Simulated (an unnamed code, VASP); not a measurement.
Two plane-wave programs on AlIn2As3

The input INCAR:

```
PREC     = Accurate       # precision mode
ENCUT    = 500            # plane-wave cutoff, eV
EDIFF    = 1E-7           # SCF threshold, eV
ISMEAR   = 0              # smearing method
SIGMA    = 0.1            # smearing width, eV
LREAL    = F              # projectors in reciprocal space
LASPH    = T              # aspherical terms in the spheres
NELM     = 120            # most SCF steps
ALGO     = Normal         # electronic algorithm
ISIF     = 3              # what is computed and relaxed
LWAVE    = F              # write WAVECAR
LCHARG   = F              # write CHGCAR
GGA      = PE             # functional
IBRION   = 2              # ionic algorithm
NSW      = 100            # ionic steps
EDIFFG   = -0.01          # ionic threshold
GGA_COMPAT= F            
NELMIN   = 4
```

Contents of KPOINTS:

```
Automatic mesh
0
Gamma
  12 12 4
```

File POSCAR:

```
AlIn2As3
1.0
    4.2752372347      0.0000000000      0.0000000000
   -2.1376186174      3.7024640525      0.0000000000
    0.0000000000      0.0000000000     10.4418505670
Al In As
1 2 3
Direct
    0.0000000000      0.0000000000      0.9994317776
    0.6666666667      0.3333333333      0.6734436110
    0.3333333333      0.6666666667      0.3269578070
    0.6666666667      0.3333333333      0.9313414232
    0.0000000000      0.0000000000      0.2365980999
    0.3333333333      0.6666666667      0.5822272812
```

Input for the unnamed code:

```yaml
crystal:
  lattice:
    - [4.2752372347, 0.0, 0.0]
    - [-2.1376186174, 3.7024640525, 0.0]
    - [0.0, 0.0, 10.441850567]
  atoms:
    - { symbol: Al, position: [0.0, 0.0, 0.9994317776] }
    - { symbol: In, position: [0.6666666667, 0.3333333333, 0.673443611] }
    - { symbol: In, position: [0.3333333333, 0.6666666667, 0.326957807] }
    - { symbol: As, position: [0.6666666667, 0.3333333333, 0.9313414232] }
    - { symbol: As, position: [0.0, 0.0, 0.2365980999] }
    - { symbol: As, position: [0.3333333333, 0.6666666667, 0.5822272812] }
basis:
  ecutwfc: 420
kpoints:
  mp_grid: { grid: [12, 12, 4] }
hamiltonian:
  xc: pbe
scf:
  occupations: { method: gaussian, width: 0.1 }
output:
  forces: true
  stress: true
  eigenvalues: true
  write_density: true
  write_potential: true
  elf: true
  volumetric_format: npy
relax:
  adjacent_minimum: "off"
  f_tol: 0.01
  max_steps: 80
  cell: { stress_tol: 0.05 }
```

Alike in both runs: task relaxation of cell and atoms; functional PBE; k mesh 12 × 12 × 4; occupations gaussian, width 0.1 eV; no spin polarisation.

|  | VASP | unnamed code |
| --- | --- | --- |
| version | VASP 6.6.1 | unnamed code |
| potentials or method | VASP PAW PBE potentials, release 64 (Al, In_d, As) | scalar-relativistic, plane waves, PAW |
| plane-wave cutoff (eV) | 500 | 420 |
| valence electrons in the cell | 44 | 74 |

```csv
,VASP,unnamed code,unnamed code less VASP
"gap on the k mesh at the Fermi level, each at its own relaxed structure (eV)",none,none,-
relaxed volume (Å³/atom),27.48,27.44,-0.036
relaxed length of the cell vector where the two differ most in proportion (Å),4.265,4.263,-0.0019
```

A gap of «none» marks a metal or a gap that the smearing closes. VASP's potentials hold 44 valence electrons a cell and the unnamed code's 74, so a difference there can come from the potentials and not from the codes.

How long it took:

- unnamed code: 261 s of wall time on 1 thread of an Arm Neoverse V2, started by `dft run input.yaml --threads 1 --pin off --max-ram 2560MiB --backend cpu --events-out ev --progress --plain --runs-dir out`.

Each run was timed once on a host shared with other jobs, which can slow it. The unnamed code's time covers its whole relaxation, of 4 steps. The unnamed code was a development build. These times show the scale of the cost.
